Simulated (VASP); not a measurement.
Ga2SiS:

```
Ga Si S
1.0
     3.56662    0.00000    0.00000
     0.00000    4.93647    0.00000
    -0.86955    0.00000    4.23448
Ga Si S
2 1 1
Direct
  0.00000 0.00000 0.00000
  0.00000 0.00000 0.50000
  0.00000 0.50000 0.00000
  0.50000 0.00000 0.50000
```

The cell was generated, and may not be a known phase.

| Item | Value |
| --- | --- |
| Program | VASP 6.6.1 |
| Task | relaxation of cell and atoms |
| Functional | PBE |
| Potentials or basis | VASP PAW PBE potentials, release 64 (Ga_d, Si, S) |
| Cutoff | 500 eV |
| k mesh | 4 × 3 × 3 |
| Occupations | gaussian, width 0.15 eV |
| Spin | no spin polarisation |

At the start: pressure 54.3 GPa; volume 18.64 Å³/atom.

Where does the relaxation end?

Over 14 steps the energy falls by 1917.3 meV/atom and the volume is 27.21 Å³/atom (+46.0 %); space group P2/m (No. 10, to 0.1 Å) before and after.

The path:
```csv
step,energy change (eV),largest force (eV/Å),pressure (GPa),volume (Å³)
1,0.0000,0.0000,54.34,74.55
2,-5.7249,0.0000,-8.08,156.15
3,-7.2954,0.0000,-0.54,114.22
4,-7.3060,0.0000,-1.43,117.16
5,-7.3054,0.0000,-1.16,116.22
6,-7.4441,0.0000,-0.21,112.87
7,-7.4802,0.0000,0.79,110.24
8,-7.5791,0.0000,0.26,110.56
9,-7.6492,0.0000,-0.44,110.59
10,-7.6496,0.0000,-0.37,110.63
11,-7.6501,0.0000,-0.39,110.62
12,-7.6655,0.0000,-0.02,109.18
13,-7.6655,0.0000,-0.01,109.15
14,-7.6693,0.0000,0.03,108.83
```

Final structure:
```xyz
4
Lattice="4.9866 0.0000 -0.5475 0.0000 4.7543 0.0000 -1.7989 0.0000 4.7880" Properties=species:S:1:pos:R:3 pbc="T T T"
Ga   -1.7989    0.0000    4.7880
Ga   -0.8994    0.0000    2.3940
Si    0.0000    2.3771    0.0000
S     1.5939    0.0000    2.1202
```

Caveat: the k points lie up to 0.44 Å⁻¹ apart in the final cell, too coarse for converged energies and pressures of a metal; the volume moved by over 15 % at a fixed basis, so the end points are rough.

Run time: the PBE cell relaxation behind this (4 atoms in its input) needed 5 min (wall time) on one MPI rank of Intel Xeon 8481C. Launch command: `mpirun -np 1 vasp_std > vasp.out`. The host was shared with other jobs.
